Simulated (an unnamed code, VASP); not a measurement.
**One calculation of SrTe, two programs**

The input INCAR:

```
SYSTEM = SrTe
  PREC = Accurate
  ENCUT = 500
  EDIFF = 1E-6
  ISMEAR = -5
  SIGMA = 0.1
  LREAL = .FALSE.
  LASPH = .TRUE.
  NELM = 120
  ALGO = Normal
  ISIF = 2
  LWAVE = .FALSE.
  LCHARG = .FALSE.
  GGA = PE
  NBANDS = 15
  GGA_COMPAT = .FALSE.
```

KPOINTS

```
Automatic mesh
0
G
  4 4 4
  0 0 0
```

The input POSCAR:

```
SrTe
1.0
    0.0000000000      3.3527582052      3.3527582052
    3.3527582052      0.0000000000      3.3527582052
    3.3527582052      3.3527582052      0.0000000000
Sr Te
1 1
Direct
    0.0000000000      0.0000000000      0.0000000000
    0.5000000000      0.5000000000      0.5000000000
```

Input for the unnamed code:

```yaml
crystal:
  lattice:
    - [0.0, 3.3527582052, 3.3527582052]
    - [3.3527582052, 0.0, 3.3527582052]
    - [3.3527582052, 3.3527582052, 0.0]
  atoms:
    - { symbol: Sr, position: [0.0, 0.0, 0.0] }
    - { symbol: Te, position: [0.5, 0.5, 0.5] }
kpoints:
  mp_grid: { grid: [4, 4, 4] }
hamiltonian:
  xc: pbe
scf:
  occupations: { method: tetrahedron }
  n_extra_bands: 4
output:
  forces: true
  stress: true
  eigenvalues: true
```

Alike in both runs: task single point; functional PBE; k mesh 4 × 4 × 4; occupations tetrahedron; no spin polarisation.

|  | VASP | unnamed code |
| --- | --- | --- |
| version | VASP 6.6.1 | unnamed code |
| potentials or method | VASP PAW PBE potentials, release 64 (Sr_sv, Te) | plane waves |
| plane-wave cutoff (eV) | 500 | 420 |
| valence electrons in the cell | 16 | 26 |

|  | VASP | unnamed code | unnamed code less VASP |
| --- | --- | --- | --- |
| gap on the k mesh at the Fermi level (eV) | 1.74 | 1.76 | +0.024 |
| pressure (GPa) | 0.4 | 0.3 | -0.09 |

VASP's potentials hold 16 valence electrons a cell and the unnamed code's 26, so a difference there can come from the potentials and not from the codes. The unnamed code's warnings: band table not solved further, tetrahedron derivatives may miss energy slope.

Spin-orbit coupling is off throughout.

How long it took:

- unnamed code: 1.9 s of wall time on 4 threads (processor not recorded), started by `dft run input.yaml --threads 4 --pin off --max-ram 3686MiB --backend cpu --events-out ev --progress --plain --runs-dir out`.

Each time is that of a single run on a host shared with other jobs, which can slow it. A run may also have computed things that aren't shown. The unnamed code was a development build. These times show the scale of the cost.
